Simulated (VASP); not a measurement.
# Sb2Br (I4/mcm) in VASP: single point with r2SCAN

Aim: the single point of Sb2Br with r2SCAN.

Everything below comes from runs of VASP 6.6.1. Logs are shortened: lines on timing, memory, paths and dates and some standing lists are left out, and cuts for length are marked.

## Step 1: The cell of the first run

It takes space group I4/mcm (No. 140, tetragonal). The conventional cell has a = 9.349 Å, b = 9.349 Å, c = 5.084 Å, α = 90.00°, β = 90.00°, γ = 90.00°. Within 3.7 Å of Sb (site symmetry m2m) lie 5 Sb at 2.79 to 3.22 Å. Br (site symmetry 422) has 2 Br at 2.54 Å within 3.4 Å.

## Step 2: Single point, r2SCAN

Contents of POSCAR:

```
Sb2Br
1.0
   -4.6744388829      4.6744388829      2.5418137716
    4.6744388829     -4.6744388829      2.5418137716
    4.6744388829      4.6744388829     -2.5418137716
Sb Br
4 2
Direct
    0.6054130414      0.1054130414      0.7108260827
    0.1054130414      0.3945869586      0.5000000000
    0.3945869586      0.8945869586      0.2891739173
    0.8945869586      0.6054130414      0.5000000000
    0.2500000000      0.2500000000      0.0000000000
    0.7500000000      0.7500000000      0.0000000000
```

Contents of INCAR.step1:

```
PREC     = Accurate       # precision mode
ENCUT    = 520            # plane-wave cutoff, eV
ISMEAR   = -1             # smearing method
SIGMA    = 0.1            # smearing width, eV
LREAL    = F              # projectors in reciprocal space
LASPH    = T              # aspherical terms in the spheres
NELM     = 60             # most SCF steps
NBANDS   = 26             # bands
GGA      = PE             # functional
ALGO     = Normal         # electronic algorithm
EDIFF    = 1E-4           # SCF threshold, eV
LWAVE    = T              # write WAVECAR
LCHARG   = F              # write CHGCAR
```

Contents of INCAR.step2:

```
PREC     = Accurate       # precision mode
ENCUT    = 520            # plane-wave cutoff, eV
EDIFF    = 1E-6           # SCF threshold, eV
ISMEAR   = -1             # smearing method
SIGMA    = 0.1            # smearing width, eV
LREAL    = F              # projectors in reciprocal space
LASPH    = T              # aspherical terms in the spheres
NELM     = 60             # most SCF steps
ALGO     = Normal         # electronic algorithm
ISIF     = 2              # what is computed and relaxed
LWAVE    = F              # write WAVECAR
LCHARG   = F              # write CHGCAR
METAGGA  = R2SCAN         # meta-GGA
LMIXTAU  = T            
NBANDS   = 26             # bands
ISTART   = 1
```

Contents of KPOINTS:

```
regular mesh
0
Gamma
  7 7 7
```

Potentials or basis: VASP PAW PBE potentials, release 64 (Sb, Br).

Started as:

```sh
cat potpaw_PBE.64/Sb/POTCAR potpaw_PBE.64/Br/POTCAR > POTCAR
cp INCAR.step1 INCAR
mpirun -np 1 vasp_std > vasp.out
cp INCAR.step2 INCAR
mpirun -np 1 vasp_std > vasp.out
```

OUTCAR:

```text
PREC = Accurate
   ENCUT = 520
   EDIFF = 1E-6
   ISMEAR = -1
   LREAL = F
   LASPH = T
   NELM = 60
   ISIF = 2
   METAGGA = R2SCAN
   ISTART = 1

 ion  position               nearest neighbor table
   1  0.605  0.105  0.711-   3 2.79   2 3.22   4 3.22   2 3.22   4 3.22
   2  0.105  0.395  0.500-   4 2.79   3 3.22   1 3.22   1 3.22   3 3.22
   3  0.395  0.895  0.289-   1 2.79   2 3.22   4 3.22   4 3.22   2 3.22
   4  0.895  0.605  0.500-   2 2.79   3 3.22   1 3.22   1 3.22   3 3.22
   5  0.250  0.250  0.000-   6 2.54   6 2.54
   6  0.750  0.750  0.000-   5 2.54   5 2.54

  LATTYP: Found a body centered tetragonal cell.
 ALAT       =     9.3488777658
 C/A-ratio  =     0.5437687464

  Lattice vectors:

 A1 = (  -4.6744388829,   4.6744388829,   2.5418137716)
 A2 = (   4.6744388829,  -4.6744388829,   2.5418137716)
 A3 = (   4.6744388829,   4.6744388829,  -2.5418137716)

Analysis of symmetry for initial positions (statically):
=====================================================================
 Subroutine PRICEL returns:
 Original cell was already a primitive cell.

 Routine SETGRP: Setting up the symmetry group for a
 body centered tetragonal supercell.

 Subroutine GETGRP returns: Found 16 space group operations
 (whereof  8 operations were pure point group operations)
 out of a pool of 16 trial point group operations.

The static configuration has the point symmetry C_4h.
 The point group associated with its full space group is D_4h.

Analysis of symmetry for dynamics (positions and initial velocities):
=====================================================================
 Subroutine PRICEL returns:
 Original cell was already a primitive cell.

 Routine SETGRP: Setting up the symmetry group for a
 body centered tetragonal supercell.

 Subroutine GETGRP returns: Found 16 space group operations
 (whereof  8 operations were pure point group operations)
 out of a pool of 16 trial point group operations.

The dynamic configuration has the point symmetry C_4h.
 The point group associated with its full space group is D_4h.

 Subroutine INISYM returns: Found 16 space group operations
 (whereof  8 operations are pure point group operations),
 and found     1 'primitive' translations

----------------------------------------------------------------------------------------

                                     Primitive cell

  volume of cell :     222.1584

  direct lattice vectors                    reciprocal lattice vectors
    -4.674438883  4.674438883  2.541813772     0.000000000  0.106964710  0.196709926
     4.674438883 -4.674438883  2.541813772     0.106964710  0.000000000  0.196709926
     4.674438883  4.674438883 -2.541813772     0.106964710  0.106964710  0.000000000

  length of vectors
     7.082483674  7.082483674  7.082483674     0.223911242  0.223911242  0.151270944

  position of ions in fractional coordinates (direct lattice)
     0.605413041  0.105413041  0.710826083
     0.105413041  0.394586959  0.500000000
     0.394586959  0.894586959  0.289173917
     0.894586959  0.605413041  0.500000000
     0.250000000  0.250000000  0.000000000
     0.750000000  0.750000000  0.000000000

  ion indices of the primitive-cell ions
   primitive index   ion index
                 1           1
                 2           2
                 3           3
                 4           4
                 5           5
                 6           6

----------------------------------------------------------------------------------------

 KPOINTS: regular mesh

Automatic generation of k-mesh.
 Grid dimensions read from file:
 generate k-points for:    7    7    7

 Generating k-lattice:

  Cartesian coordinates                     Fractional coordinates (reciprocal lattice)
     0.000000000  0.015280673  0.028101418     0.142857143  0.000000000  0.000000000
     0.015280673  0.000000000  0.028101418     0.000000000  0.142857143  0.000000000
     0.015280673  0.015280673  0.000000000     0.000000000  0.000000000  0.142857143

  Length of vectors
     0.031987320  0.031987320  0.021610135

  Shift w.r.t. Gamma in fractional coordinates (k-lattice)
     0.000000000  0.000000000  0.000000000

 Subroutine IBZKPT returns following result:
 ===========================================

 Found     40 irreducible k-points:

 Following reciprocal coordinates:
            Coordinates               Weight
  0.000000  0.000000  0.000000      1.000000
  0.142857 -0.000000  0.000000      8.000000
  0.285714 -0.000000  0.000000      8.000000
  0.428571  0.000000 -0.000000      8.000000
  0.142857  0.142857  0.000000      8.000000
  0.285714  0.142857  0.000000     16.000000
[... 16 lines left out ...]
 -0.142857  0.285714  0.142857      8.000000
 -0.428571  0.428571  0.142857      8.000000
 [... further k-points ...]
   k-points           NKPTS =     40   k-points in BZ     NKDIM =     40   number of bands    NBANDS=     26
   number of dos      NEDOS =    301   number of ions     NIONS =      6
   total plane-waves  NPLWV = 157464
   dimension x,y,z NGX =    54 NGY =   54 NGZ =   54
   dimension x,y,z NGXF=   108 NGYF=  108 NGZF=  108
   ions per type =               4   2
   NGX,Y,Z   is equivalent  to a cutoff of  12.68, 12.68, 12.68 a.u.
   NGXF,Y,Z  is equivalent  to a cutoff of  25.35, 25.35, 25.35 a.u.
 SYSTEM =  unknown system
   PREC   = accura    normal or accurate (medium, high low for compatibility)
   ISTART =      1    job   : 0-new  1-cont  2-samecut
   ICHARG =      0    charge: 1-file 2-atom 10-const
   ISPIN  =      1    spin polarized calculation?
   LNONCOLLINEAR =      F non collinear calculations
   LSORBIT =      F    spin-orbit coupling
   LASPH  =      T    aspherical Exc in radial PAW
   ENCUT  =  520.0 eV  38.22 Ry    6.18 a.u.  13.17 13.17 13.17*2*pi/ulx,y,z
   NELM   =     60;   NELMIN=  2; NELMDL=  0     # of ELM steps
   EDIFF  = 0.1E-05   stopping-criterion for ELM
   LREAL  =      F    real-space projection
   EDIFFG = 0.1E-04   stopping-criterion for IOM
   NSW    =      0    number of steps for IOM
   IBRION =     -1    ionic relax: 0-MD 1-quasi-New 2-CG
   NFREE  =      0    steps in history (QN), initial steepest desc. (CG)
   ISIF   =      2    stress and relaxation
   ISYM   =      2    0-nonsym 1-usesym 2-fastsym
   POTIM  = 0.5000    time-step for ionic-motion
   TEBEG  =    0.0;   TEEND  =   0.0 temperature during run
   PSTRESS=    0.0 pullay stress
   NELECT =      34.0000    total number of electrons
   NUPDOWN=      -1.0000    fix difference up-down
   EMIN   =  10.00;   EMAX   =-10.00  energy-range for DOS
   EFERMI =   0.00;   METHOD = LEGACY
   ISMEAR =    -1;   SIGMA  =   0.10  broadening in eV -4-tet -1-fermi 0-gaus
   EFERMI_NEDOS =   21; number of points for ismear=-14 and -15
   IALGO  =     38    algorithm
   IMIX   =      4    mixing-type and parameters
     AMIX     =   0.40;   BMIX     =  1.00
     AMIX_MAG =   1.60;   BMIX_MAG =  1.00
  volume/ion in A,a.u.               =      37.03       249.87
  Fermi-wavevector in a.u.,A,eV,Ry     =   0.875683  1.654801 10.433229  0.766821
  Thomas-Fermi vector in A             =   1.995388
   LORBIT       =      0    0 simple, 1 ext, 2 COOP (PROOUT), +10 PAW based schemes
   METAGGA = R2SCAN    functional components
   LHFCALC =     F    Hartree Fock is set to
   AEXX    =    0.0000 exact exchange contribution
   IVDW    =     0    specifies the selected vdW correction
   LEPSILON=     F    determine dielectric tensor
   LRPA    =     F    only Hartree local field effects (RPA)
 non-spin polarized calculation
  energy-cutoff  :      520.00
  volume of cell :      222.16
 maximum number of plane-waves:      6006
 NGX is ok and might be reduce to    54

 number of electron      34.0000002 magnetization

 Free energy of the ion-electron system (eV)
  ---------------------------------------------------
  ext. energy  EPLUGINS =         0.00000000
  ---------------------------------------------------
  free energy    TOTEN  =      -127.84352201 eV

  energy without entropy =     -127.77011548  energy(sigma->0) =     -127.80681874

 E-fermi :   3.1685     XC(G=0):  -8.5870

 val. band max:        3.1505650058   @ k =  -0.1429   0.1429   0.0000
 cond. band min:       3.1893863218   @ k =  -0.4286   0.4286   0.0000
 fundamental gap:      0.0388213161
 Fermi energy:         3.1684809896

 k-point     1 :       0.0000    0.0000    0.0000
  band No.  band energies     occupation
      1     -13.8933      2.00000
      2     -10.6100      2.00000
      3      -9.3324      2.00000
      4      -4.9737      2.00000
      5      -4.9737      2.00000
      6      -4.8341      2.00000
[... 18 lines left out ...]
     25       9.5734      0.00000
     26       9.5735      0.00000

 k-point     2 :       0.1429   -0.0000    0.0000
  band No.  band energies     occupation
      1     -13.7889      2.00000
      2     -10.9028      2.00000
      3      -9.2054      2.00000
      4      -5.3462      2.00000
      5      -4.9410      2.00000
      6      -4.9322      2.00000
[... 18 lines left out ...]
     25       9.0719      0.00000
     26       9.5640      0.00000

 k-point     3 :       0.2857   -0.0000    0.0000
  band No.  band energies     occupation
      1     -13.4798      2.00000
      2     -11.5735      2.00000
      3      -8.8264      2.00000
      4      -6.3518      2.00000
      5      -4.8659      2.00000
      6      -4.8404      2.00000
[... 18 lines left out ...]
     25       8.5803      0.00000
     26       9.8291      0.00000

 k-point     4 :       0.4286    0.0000   -0.0000
  band No.  band energies     occupation
      1     -12.9796      2.00000
      2     -12.3202      2.00000
      3      -8.2038      2.00000
      4      -7.3598      2.00000
      5      -4.7890      2.00000
      6      -4.7741      2.00000
[... 18 lines left out ...]
     25       8.6258      0.00000
     26       9.5224      0.00000
[... 496 lines left out ...]
      1     -13.8913      2.00000
      2     -10.6105      2.00000
      3      -9.3178      2.00000
      4      -5.1421      2.00000
      5      -5.0161      2.00000
      6      -4.7800      2.00000
[... 18 lines left out ...]
     25       8.6520      0.00000
     26       9.3500      0.00000

 k-point    23 :      -0.1429    0.2857    0.1429
  band No.  band energies     occupation
      1     -13.7873      2.00000
      2     -10.9033      2.00000
      3      -9.1920      2.00000
      4      -5.3470      2.00000
      5      -5.0308      2.00000
      6      -4.9916      2.00000
[... 18 lines left out ...]
     25       9.0553      0.00000
     26       9.1442      0.00000

 k-point    24 :      -0.4286    0.4286    0.1429
  band No.  band energies     occupation
      1     -13.8905      2.00000
      2     -10.6107      2.00000
      3      -9.3111      2.00000
      4      -5.2056      2.00000
      5      -5.0237      2.00000
      6      -4.7773      2.00000
[... 18 lines left out ...]
     25       8.4924      0.00000
     26       8.8690      0.00000

 [... further k-points ...]

------------------------ aborting loop because EDIFF is reached ----------------------------------------

  FORCE on cell =-STRESS in cart. coord.  units (eV):
  Direction    XX          YY          ZZ          XY          YZ          ZX
  --------------------------------------------------------------------------------------
  -------------------------------------------------------------------------------------
  Total        0.1720936      0.1720936     -0.0413947      0.0000000      0.0000000      0.0000000
  in kB        1.2411168      1.2411168     -0.2985332      0.0000000      0.0000000      0.0000000
  external PRESSURE =       0.7279002 kB  Pullay stress =       0.0000000 kB

 VOLUME and BASIS-vectors are now :
 -----------------------------------------------------------------------------
  energy-cutoff  :      520.00
  volume of cell :      222.16
      direct lattice vectors                 reciprocal lattice vectors
    -4.674438883  4.674438883  2.541813772     0.000000000  0.106964710  0.196709926
     4.674438883 -4.674438883  2.541813772     0.106964710  0.000000000  0.196709926
     4.674438883  4.674438883 -2.541813772     0.106964710  0.106964710  0.000000000

 POSITION                                       TOTAL-FORCE (eV/Angst)
 -----------------------------------------------------------------------------------
      0.98549      5.65993      0.00000         0.039503      0.039503      0.000000
      3.68895      0.98549      0.00000        -0.039503      0.039503     -0.000000
      3.68895     -0.98549      2.54181        -0.039503     -0.039503     -0.000000
      0.98549      3.68895      2.54181         0.039503     -0.039503     -0.000000
      0.00000      0.00000      1.27091        -0.000000      0.000000     -0.000000
      0.00000      0.00000      3.81272        -0.000000      0.000000     -0.000000
 -----------------------------------------------------------------------------------
    total drift:                                0.000000     -0.000000      0.000000

  FREE ENERGIE OF THE ION-ELECTRON SYSTEM (eV)
  ---------------------------------------------------
  free  energy   TOTEN  =      -127.8435220091 eV

  energy  without entropy=     -127.7701154801  energy(sigma->0) =     -127.80681874
```

It took 14 min on 1 thread of Intel Xeon Platinum 8559C (Emerald Rapids), shared host; peak memory 0.52 GiB.

What came out:

| Item | Value |
| --- | --- |
| Free energy | -127.8435 eV |
| Pressure | 0.1 GPa |
| Largest force | 0.056 eV/Å |
| Band gap on the k mesh | zero (bands 17 and 18 overlap by 0.58 eV) |

Forces in eV/Å, atoms in the order of the input:
```
Sb   0.040  0.040  0.000
Sb  -0.040  0.040  0.000
Sb  -0.040 -0.040  0.000
Sb   0.040 -0.040  0.000
Br   0.000  0.000  0.000
Br   0.000  0.000  0.000
```

Caveat: the PAW data sets were made with another functional, which shifts forces and pressure a little; spin-orbit coupling is left out, which moves the levels of the heavy elements.

The gap in the log of VASP goes by the Fermi energy; the results here count the filled bands.